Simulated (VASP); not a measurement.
# AlAs (F-43m) in VASP: notebook

The runs below take AlAs through single point, with PBE.

Everything below comes from runs of VASP 6.6.1. Logs are shortened: lines on timing, memory, paths and dates and some standing lists are left out, and cuts for length are marked.

### Step 1. The cell of the first run

The structure is cubic, space group F-43m (No. 216). The conventional cell has a = 5.727 Å, b = 5.727 Å, c = 5.727 Å, α = 90.00°, β = 90.00°, γ = 90.00°. Within 3.3 Å of Al (site symmetry -43m) lie 4 As at 2.48 Å. As (site symmetry -43m) has 4 Al at 2.48 Å within 3.3 Å.

### Step 2. Single point, PBE

INCAR

```
SYSTEM = AlAs
  PREC = Accurate
  ENCUT = 500
  EDIFF = 1E-6
  ISMEAR = 0
  SIGMA = 0.05
  LREAL = .False.
  LASPH = .True.
  NELM = 120
  ALGO = Normal
  ISIF = 2
  LWAVE = .False.
  LCHARG = .False.
  GGA = PE
  NBANDS = 11
  GGA_COMPAT = .False.
```

KPOINTS

```
regular mesh
0
Gamma
  8 8 8
  0 0 0
```

POSCAR

```
AlAs
1.0
    0.0000000000      2.8636840521      2.8636840521
    2.8636840521      0.0000000000      2.8636840521
    2.8636840521      2.8636840521      0.0000000000
Al As
1 1
Direct
    0.0000000000      0.0000000000      0.0000000000
    0.7500000000      0.7500000000      0.7500000000
```

Potentials or basis: VASP PAW PBE potentials, release 64 (Al, As).

Run with:

```sh
$ cat potpaw_PBE.64/Al/POTCAR potpaw_PBE.64/As/POTCAR > POTCAR
$ mpirun -np 1 vasp_std > vasp.out
```

OUTCAR:

```text
SYSTEM = AlAs
   PREC = Accurate
   ENCUT = 500
   EDIFF = 1E-6
   ISMEAR = 0
   LREAL = .False.
   LASPH = .True.
   NELM = 120
   ISIF = 2
   GGA = PE

 ion  position               nearest neighbor table
   1  0.000  0.000  0.000-   2 2.48   2 2.48   2 2.48   2 2.48
   2  0.750  0.750  0.750-   1 2.48   1 2.48   1 2.48   1 2.48

  LATTYP: Found a face centered cubic cell.
 ALAT       =     5.7273681042

  Lattice vectors:

 A1 = (   0.0000000000,   2.8636840521,   2.8636840521)
 A2 = (   2.8636840521,   0.0000000000,   2.8636840521)
 A3 = (   2.8636840521,   2.8636840521,   0.0000000000)

Analysis of symmetry for initial positions (statically):
=====================================================================
 Subroutine PRICEL returns:
 Original cell was already a primitive cell.

 Routine SETGRP: Setting up the symmetry group for a
 face centered cubic supercell.

 Subroutine GETGRP returns: Found 24 space group operations
 (whereof 24 operations were pure point group operations)
 out of a pool of 48 trial point group operations.

The static configuration has the point symmetry T_d .

Analysis of symmetry for dynamics (positions and initial velocities):
=====================================================================
 Subroutine PRICEL returns:
 Original cell was already a primitive cell.

 Routine SETGRP: Setting up the symmetry group for a
 face centered cubic supercell.

 Subroutine GETGRP returns: Found 24 space group operations
 (whereof 24 operations were pure point group operations)
 out of a pool of 48 trial point group operations.

The dynamic configuration has the point symmetry T_d .

 Subroutine INISYM returns: Found 24 space group operations
 (whereof 24 operations are pure point group operations),
 and found     1 'primitive' translations

----------------------------------------------------------------------------------------

                                     Primitive cell

  volume of cell :      46.9683

  direct lattice vectors                    reciprocal lattice vectors
     0.000000000  2.863684052  2.863684052    -0.174600267  0.174600267  0.174600267
     2.863684052  0.000000000  2.863684052     0.174600267 -0.174600267  0.174600267
     2.863684052  2.863684052  0.000000000     0.174600267  0.174600267 -0.174600267

  length of vectors
     4.049860825  4.049860825  4.049860825     0.302416533  0.302416533  0.302416533

  position of ions in fractional coordinates (direct lattice)
     0.000000000  0.000000000  0.000000000
     0.750000000  0.750000000  0.750000000

  ion indices of the primitive-cell ions
   primitive index   ion index
                 1           1
                 2           2

----------------------------------------------------------------------------------------

 KPOINTS: regular mesh

Automatic generation of k-mesh.
 Grid dimensions read from file:
 generate k-points for:    8    8    8

 Generating k-lattice:

  Cartesian coordinates                     Fractional coordinates (reciprocal lattice)
    -0.021825033  0.021825033  0.021825033     0.125000000  0.000000000  0.000000000
     0.021825033 -0.021825033  0.021825033     0.000000000  0.125000000  0.000000000
     0.021825033  0.021825033 -0.021825033     0.000000000  0.000000000  0.125000000

  Length of vectors
     0.037802067  0.037802067  0.037802067

  Shift w.r.t. Gamma in fractional coordinates (k-lattice)
     0.000000000  0.000000000  0.000000000

 Subroutine IBZKPT returns following result:
 ===========================================

 Found     29 irreducible k-points:

 Following reciprocal coordinates:
            Coordinates               Weight
  0.000000  0.000000  0.000000      1.000000
  0.125000  0.000000  0.000000      8.000000
  0.250000  0.000000  0.000000      8.000000
  0.375000  0.000000  0.000000      8.000000
  0.500000  0.000000  0.000000      4.000000
  0.125000  0.125000  0.000000      6.000000
[... 16 lines left out ...]
  0.500000  0.250000  0.125000     48.000000
 -0.375000  0.250000  0.125000     24.000000
 [... further k-points ...]
   k-points           NKPTS =     29   k-points in BZ     NKDIM =     29   number of bands    NBANDS=     11
   number of dos      NEDOS =    301   number of ions     NIONS =      2
   total plane-waves  NPLWV =  27000
   dimension x,y,z NGX =    30 NGY =   30 NGZ =   30
   dimension x,y,z NGXF=    60 NGYF=   60 NGZF=   60
   ions per type =               1   1
   NGX,Y,Z   is equivalent  to a cutoff of  12.31, 12.31, 12.31 a.u.
   NGXF,Y,Z  is equivalent  to a cutoff of  24.63, 24.63, 24.63 a.u.
 SYSTEM =  AlAs
   PREC   = accura    normal or accurate (medium, high low for compatibility)
   ISTART =      0    job   : 0-new  1-cont  2-samecut
   ICHARG =      2    charge: 1-file 2-atom 10-const
   ISPIN  =      1    spin polarized calculation?
   LNONCOLLINEAR =      F non collinear calculations
   LSORBIT =      F    spin-orbit coupling
   LASPH  =      T    aspherical Exc in radial PAW
   ENCUT  =  500.0 eV  36.75 Ry    6.06 a.u.   7.38  7.38  7.38*2*pi/ulx,y,z
   NELM   =    120;   NELMIN=  2; NELMDL= -5     # of ELM steps
   EDIFF  = 0.1E-05   stopping-criterion for ELM
   LREAL  =      F    real-space projection
   EDIFFG = 0.1E-04   stopping-criterion for IOM
   NSW    =      0    number of steps for IOM
   IBRION =     -1    ionic relax: 0-MD 1-quasi-New 2-CG
   NFREE  =      0    steps in history (QN), initial steepest desc. (CG)
   ISIF   =      2    stress and relaxation
   ISYM   =      2    0-nonsym 1-usesym 2-fastsym
   POTIM  = 0.5000    time-step for ionic-motion
   TEBEG  =    0.0;   TEEND  =   0.0 temperature during run
   PSTRESS=    0.0 pullay stress
   NELECT =       8.0000    total number of electrons
   NUPDOWN=      -1.0000    fix difference up-down
   EMIN   =  10.00;   EMAX   =-10.00  energy-range for DOS
   EFERMI =   0.00;   METHOD = LEGACY
   ISMEAR =     0;   SIGMA  =   0.05  broadening in eV -4-tet -1-fermi 0-gaus
   EFERMI_NEDOS =   21; number of points for ismear=-14 and -15
   IALGO  =     38    algorithm
   IMIX   =      4    mixing-type and parameters
     AMIX     =   0.40;   BMIX     =  1.00
     AMIX_MAG =   1.60;   BMIX_MAG =  1.00
  volume/ion in A,a.u.               =      23.48       158.48
  Fermi-wavevector in a.u.,A,eV,Ry     =   0.907479  1.714886 11.204635  0.823517
  Thomas-Fermi vector in A             =   2.031291
   LORBIT       =      0    0 simple, 1 ext, 2 COOP (PROOUT), +10 PAW based schemes
   GGA     = PE    functional components
   LHFCALC =     F    Hartree Fock is set to
   AEXX    =    0.0000 exact exchange contribution
   IVDW    =     0    specifies the selected vdW correction
   LEPSILON=     F    determine dielectric tensor
   LRPA    =     F    only Hartree local field effects (RPA)
 non-spin polarized calculation
 Gauss-broadening in eV      SIGMA  =   0.05
  energy-cutoff  :      500.00
  volume of cell :       46.97
 maximum number of plane-waves:      1243
 NGX is ok and might be reduce to    30
   NGX = 15   NGY = 15   NGZ = 15

 number of electron       7.9999999 magnetization

 Free energy of the ion-electron system (eV)
  ---------------------------------------------------
  ext. energy  EPLUGINS =         0.00000000
  ---------------------------------------------------
  free energy    TOTEN  =        -9.38796796 eV

  energy without entropy =       -9.38796796  energy(sigma->0) =       -9.38796796

 E-fermi :   3.8494     XC(G=0):  -8.9056

 val. band max:        3.5961720386   @ k =   0.0000   0.0000   0.0000
 cond. band min:       5.0901109501   @ k =   0.5000   0.5000   0.0000
 fundamental gap:      1.4939389115
 Fermi energy:         3.8493592076

 k-point     1 :       0.0000    0.0000    0.0000
  band No.  band energies     occupation
      1      -8.0760      2.00000
      2       3.5962      2.00000
      3       3.5962      2.00000
      4       3.5962      2.00000
      5       5.3809      0.00000
      6       7.8235      0.00000
      7       7.8235      0.00000
      8       7.8235      0.00000
      9      12.2803      0.00000
     10      12.5389      0.00000
     11      12.5389      0.00000

 k-point     2 :       0.1250    0.0000    0.0000
  band No.  band energies     occupation
      1      -7.9299      2.00000
      2       2.1717      2.00000
      3       3.4406      2.00000
      4       3.4406      2.00000
      5       6.1799      0.00000
      6       8.0966      0.00000
      7       8.0966      0.00000
      8       8.1814      0.00000
      9      11.9567      0.00000
     10      11.9567      0.00000
     11      13.0002      0.00000

 k-point     3 :       0.2500    0.0000    0.0000
  band No.  band energies     occupation
      1      -7.5261      2.00000
      2       0.2715      2.00000
      3       3.1324      2.00000
      4       3.1324      2.00000
      5       6.0650      0.00000
      6       8.4416      0.00000
      7       8.4416      0.00000
      8       9.8447      0.00000
      9      11.8468      0.00000
     10      11.8468      0.00000
     11      12.8878      0.00000

 k-point     4 :       0.3750    0.0000    0.0000
  band No.  band energies     occupation
      1      -7.0083      2.00000
      2      -1.2174      2.00000
      3       2.8853      2.00000
      4       2.8853      2.00000
      5       5.7360      0.00000
      6       8.3549      0.00000
      7       8.3549      0.00000
      8      11.1900      0.00000
      9      13.0902      0.00000
     10      13.0902      0.00000
     11      13.1146      0.00000
[... 239 lines left out ...]
 k-point    22 :       0.3750    0.2500    0.1250
  band No.  band energies     occupation
      1      -7.1891      2.00000
      2      -0.1151      2.00000
      3       1.7159      2.00000
      4       2.6524      2.00000
      5       7.1511      0.00000
      6       7.6994      0.00000
      7       8.8691      0.00000
      8       9.9937      0.00000
      9      11.6351      0.00000
     10      13.8736      0.00000
     11      15.3813      0.00000

 k-point    23 :       0.5000    0.2500    0.1250
  band No.  band energies     occupation
      1      -6.7247      2.00000
      2      -1.0848      2.00000
      3       1.1445      2.00000
      4       2.2874      2.00000
      5       7.2036      0.00000
      6       7.9824      0.00000
      7       9.2855      0.00000
      8      10.3472      0.00000
      9      12.7670      0.00000
     10      13.9717      0.00000
     11      15.5907      0.00000

 k-point    24 :      -0.3750    0.2500    0.1250
  band No.  band energies     occupation
      1      -6.4874      2.00000
      2      -1.5386      2.00000
      3       0.9936      2.00000
      4       2.1126      2.00000
      5       7.1772      0.00000
      6       7.8073      0.00000
      7      10.1363      0.00000
      8      11.1001      0.00000
      9      11.8162      0.00000
     10      14.4605      0.00000
     11      15.6818      0.00000

 [... further k-points ...]
[... 5 lines left out ...]
  --------------------------------------------------------------------------------------
  -------------------------------------------------------------------------------------
  Total        0.0565736      0.0565736      0.0565736     -0.0000000      0.0000000     -0.0000000
  in kB        1.9298295      1.9298295      1.9298295     -0.0000000      0.0000000     -0.0000000
  external PRESSURE =       1.9298295 kB  Pullay stress =       0.0000000 kB

 VOLUME and BASIS-vectors are now :
 -----------------------------------------------------------------------------
  energy-cutoff  :      500.00
  volume of cell :       46.97
      direct lattice vectors                 reciprocal lattice vectors
     0.000000000  2.863684052  2.863684052    -0.174600267  0.174600267  0.174600267
     2.863684052  0.000000000  2.863684052     0.174600267 -0.174600267  0.174600267
     2.863684052  2.863684052  0.000000000     0.174600267  0.174600267 -0.174600267

 POSITION                                       TOTAL-FORCE (eV/Angst)
 -----------------------------------------------------------------------------------
      0.00000      0.00000      0.00000         0.000000      0.000000      0.000000
      4.29553      4.29553      4.29553        -0.000000     -0.000000     -0.000000
 -----------------------------------------------------------------------------------
    total drift:                                0.000000      0.000000     -0.000000

  FREE ENERGIE OF THE ION-ELECTRON SYSTEM (eV)
  ---------------------------------------------------
  free  energy   TOTEN  =        -9.3879679592 eV

  energy  without entropy=       -9.3879679592  energy(sigma->0) =       -9.38796796
```

Run time: 9.7 s. Hardware: 1 thread of Intel Xeon 6975P-C (Granite Rapids), shared host; peak memory 0.17 GiB.

What came out:

- Free energy: -9.3880 eV
- Pressure: 0.2 GPa
- Band gap on the k mesh: 1.49 eV (least direct gap 1.78 eV)

A k mesh can miss the band edges.

### Step 3. Single point, PBE (the cell strained)

INCAR is that of step 2.

KPOINTS

```
Automatic mesh
0
Gamma
  8 8 8
  0 0 0
```

POSCAR

```
AlAs
1.0
    0.0000000000      2.9352761534      2.9352761534
    2.9352761534      0.0000000000      2.9352761534
    2.9352761534      2.9352761534      0.0000000000
Al As
1 1
Direct
    0.0000000000      0.0000000000      0.0000000000
    0.7500000000      0.7500000000      0.7500000000
```

Potentials or basis: VASP PAW PBE potentials, release 64 (Al, As).

Run with:

```sh
$ cat potpaw_PBE.64/Al/POTCAR potpaw_PBE.64/As/POTCAR > POTCAR
$ mpirun -np 1 vasp_std > vasp.out
```

OUTCAR:

```text
SYSTEM = AlAs
   PREC = Accurate
   ENCUT = 500
   EDIFF = 1E-6
   ISMEAR = 0
   LREAL = .False.
   LASPH = .True.
   NELM = 120
   ISIF = 2
   GGA = PE

 ion  position               nearest neighbor table
   1  0.000  0.000  0.000-   2 2.54   2 2.54   2 2.54   2 2.54
   2  0.750  0.750  0.750-   1 2.54   1 2.54   1 2.54   1 2.54

  LATTYP: Found a face centered cubic cell.
 ALAT       =     5.8705523068

  Lattice vectors:

 A1 = (   0.0000000000,   2.9352761534,   2.9352761534)
 A2 = (   2.9352761534,   0.0000000000,   2.9352761534)
 A3 = (   2.9352761534,   2.9352761534,   0.0000000000)

Analysis of symmetry for initial positions (statically):
=====================================================================
 Subroutine PRICEL returns:
 Original cell was already a primitive cell.

 Routine SETGRP: Setting up the symmetry group for a
 face centered cubic supercell.

 Subroutine GETGRP returns: Found 24 space group operations
 (whereof 24 operations were pure point group operations)
 out of a pool of 48 trial point group operations.

The static configuration has the point symmetry T_d .

Analysis of symmetry for dynamics (positions and initial velocities):
=====================================================================
 Subroutine PRICEL returns:
 Original cell was already a primitive cell.

 Routine SETGRP: Setting up the symmetry group for a
 face centered cubic supercell.

 Subroutine GETGRP returns: Found 24 space group operations
 (whereof 24 operations were pure point group operations)
 out of a pool of 48 trial point group operations.

The dynamic configuration has the point symmetry T_d .

 Subroutine INISYM returns: Found 24 space group operations
 (whereof 24 operations are pure point group operations),
 and found     1 'primitive' translations

----------------------------------------------------------------------------------------

                                     Primitive cell

  volume of cell :      50.5798

  direct lattice vectors                    reciprocal lattice vectors
[... 112 lines left out ...]
   GGA     = PE    functional components
   LHFCALC =     F    Hartree Fock is set to
   AEXX    =    0.0000 exact exchange contribution
   IVDW    =     0    specifies the selected vdW correction
   LEPSILON=     F    determine dielectric tensor
   LRPA    =     F    only Hartree local field effects (RPA)
 non-spin polarized calculation
 Gauss-broadening in eV      SIGMA  =   0.05
  energy-cutoff  :      500.00
  volume of cell :       50.58
 maximum number of plane-waves:      1304
   NGX = 15   NGY = 15   NGZ = 15

 number of electron       8.0000001 magnetization

 Free energy of the ion-electron system (eV)
  ---------------------------------------------------
  ext. energy  EPLUGINS =         0.00000000
  ---------------------------------------------------
  free energy    TOTEN  =        -9.34062038 eV

  energy without entropy =       -9.34062038  energy(sigma->0) =       -9.34062038

 E-fermi :   3.2701     XC(G=0):  -8.6229

 val. band max:        3.0085110960   @ k =   0.0000   0.0000   0.0000
 cond. band min:       4.2319644331   @ k =   0.0000   0.0000   0.0000
 fundamental gap:      1.2234533371
 Fermi energy:         3.2700570895

 k-point     1 :       0.0000    0.0000    0.0000
  band No.  band energies     occupation
      1      -8.2837      2.00000
      2       3.0085      2.00000
      3       3.0085      2.00000
      4       3.0085      2.00000
      5       4.2320      0.00000
      6       7.1110      0.00000
      7       7.1110      0.00000
      8       7.1110      0.00000
      9      11.3180      0.00000
     10      11.8068      0.00000
     11      11.8068      0.00000
[... 309 lines left out ...]
 k-point    24 :      -0.3750    0.2500    0.1250
  band No.  band energies     occupation
      1      -6.8858      2.00000
      2      -1.8772      2.00000
      3       0.5870      2.00000
      4       1.6432      2.00000
      5       6.3709      0.00000
      6       7.1629      0.00000
      7       9.2540      0.00000
      8      10.2089      0.00000
      9      10.9565      0.00000
     10      13.5522      0.00000
     11      14.6669      0.00000

 [... further k-points ...]
[... 5 lines left out ...]
  --------------------------------------------------------------------------------------
  -------------------------------------------------------------------------------------
  Total       -1.2960495     -1.2960495     -1.2960495      0.0000000     -0.0000000     -0.0000000
  in kB      -41.0539816    -41.0539816    -41.0539816      0.0000000     -0.0000000     -0.0000000
  external PRESSURE =     -41.0539816 kB  Pullay stress =       0.0000000 kB

 VOLUME and BASIS-vectors are now :
 -----------------------------------------------------------------------------
  energy-cutoff  :      500.00
  volume of cell :       50.58
      direct lattice vectors                 reciprocal lattice vectors
     0.000000000  2.935276153  2.935276153    -0.170341724  0.170341724  0.170341724
     2.935276153  0.000000000  2.935276153     0.170341724 -0.170341724  0.170341724
     2.935276153  2.935276153  0.000000000     0.170341724  0.170341724 -0.170341724

 POSITION                                       TOTAL-FORCE (eV/Angst)
 -----------------------------------------------------------------------------------
      0.00000      0.00000      0.00000        -0.000000     -0.000000     -0.000000
      4.40291      4.40291      4.40291         0.000000      0.000000      0.000000
 -----------------------------------------------------------------------------------
    total drift:                               -0.000000     -0.000000     -0.000000

  FREE ENERGIE OF THE ION-ELECTRON SYSTEM (eV)
  ---------------------------------------------------
  free  energy   TOTEN  =        -9.3406203827 eV

  energy  without entropy=       -9.3406203827  energy(sigma->0) =       -9.34062038
```

Run time: 8.3 s. Hardware: 1 thread of Intel Xeon 6975P-C (Granite Rapids), shared host; peak memory 0.17 GiB.

Results:

```
Free energy            : -9.3406 eV
Pressure               : -4.1 GPa
Band gap on the k mesh : 1.22 eV
```

Caveat: the cell differs from its parent crystal (the cell strained); the cell stands under tension. A k mesh can miss the band edges.
